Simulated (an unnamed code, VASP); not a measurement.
Two plane-wave programs on CuI

```
Cu I
1.0
     4.01848    0.00000    0.00000
     0.00000    4.01848    0.00000
     0.00000    0.00000    6.23120
Cu I
2 2
Cartesian
  2.0092 2.0092 0.0000
  0.0000 0.0000 0.0000
  2.0092 0.0000 1.7206
  0.0000 2.0092 4.5106
```

Alike in both runs: functional PBE; dispersion D3(BJ); k mesh 8 × 8 × 6; occupations gaussian, width 0.02 eV; no spin polarisation.

The unnamed code relaxed the structure, and its values are those at the end. VASP's run is a single point on that final structure, the one shown.

|  | VASP | unnamed code |
| --- | --- | --- |
| version | VASP 6.6.1 | unnamed code |
| potentials or method | VASP PAW PBE potentials, release 64 (Cu, I) | scalar-relativistic, plane waves, PAW |
| plane-wave cutoff (eV) | 520 | 420 |
| valence electrons in the cell | 36 | 72 |

The unnamed code gave:

| Quantity | Value |
| --- | --- |
| gap on the k mesh at the Fermi level (eV) | 1.53 |
| least direct gap on the mesh (eV) | 1.53 |
| pressure (GPa) | 0.0 |
| rms of the force components (eV/Å) | 0.000 |

What did VASP give for the same quantities?

gap on the k mesh at the Fermi level (eV): 1.54; least direct gap on the mesh (eV): 1.54; pressure (GPa): 0.1; rms of the force components (eV/Å): 0.003.

VASP's potentials hold 36 valence electrons a cell and the unnamed code's 72, so a difference there can come from the potentials and not from the codes.

Spin-orbit coupling is off throughout.

Run times:

|  | unnamed code | VASP |
| --- | --- | --- |
| wall time | 75 s | not given |
| run on | 1 thread | 1 core |
| processor | Arm Neoverse N1 | Intel Xeon 6975P-C (Granite Rapids) |
| launch command | `dft run input.yaml --threads 1 --pin off --max-ram 2560MiB --backend cpu --events-out ev --progress --plain --runs-dir out` | `mpirun -np 1 vasp_std > vasp.out` |

Each time is that of a single run on a host shared with other jobs, which can slow it. The unnamed code's time covers its whole relaxation, of 2 steps. The unnamed code was a development build.
